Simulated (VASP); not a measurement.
Input of a VASP 6.6.1 run:

INCAR

```
SYSTEM = Ge
PREC     = Accurate       ! precision mode
ENCUT    = 520            ! plane-wave cutoff, eV
EDIFF    = 1E-6           ! SCF threshold, eV
ISMEAR   = 0              ! smearing method
SIGMA    = 0.04           ! smearing width, eV
LREAL    = .False.        ! projectors in reciprocal space
LASPH    = .True.         ! aspherical terms in the spheres
NELM     = 150            ! most SCF steps
ALGO     = Normal         ! electronic algorithm
ISIF     = 2              ! what is computed and relaxed
LWAVE    = .False.        ! write WAVECAR
LCHARG   = .False.        ! write CHGCAR
MAGMOM   = 0 0 0 0 0 0    ! initial moments
LORBIT   = 11             ! projections on sites
LSORBIT  = .True.         ! spin-orbit coupling
GGA_COMPAT= .False.      
LORBMOM  = .True.       
LDIPOL   = .True.       
IDIPOL   = 3            
DIPOL    = 0.5 0.5 0.664
GGA      = PE             ! functional
NBANDS   = 40             ! bands
```

File KPOINTS:

```
regular mesh
0
Gamma
  12 12 1
  0 0 0
```

POSCAR

```
Ge
1.0
    3.9474319337      0.0000000000      0.0000000000
   -1.9737159669      3.4185763343      0.0000000000
    0.0000000000      0.0000000000     24.0800000000
Ge
2
Direct
    0.0000000000      0.0000000000      0.6492551787
    0.3333333333      0.6666666667      0.6794418623
```

Potentials or basis: VASP PAW PBE potentials, release 64 (Ge_d).

Command:

```console
$ cat potpaw_PBE.64/Ge_d/POTCAR > POTCAR
$ mpirun -np 1 vasp_ncl > vasp.out
```

Q: Estimate the largest force.

A: 0.045 eV/Å.

Q: What does it give for the net moment?

A: 0.00 μB per cell.

Forces on the atoms (eV/Å):
```
Ge   0.000  0.000  0.045
Ge   0.000  0.000 -0.045
```

The PBE single point with spin-orbit coupling behind this (2 atoms in its input) took 9.5 min (wall time) on one MPI rank of Intel Xeon 6975P-C (Granite Rapids). The host was shared, so the time is rough.
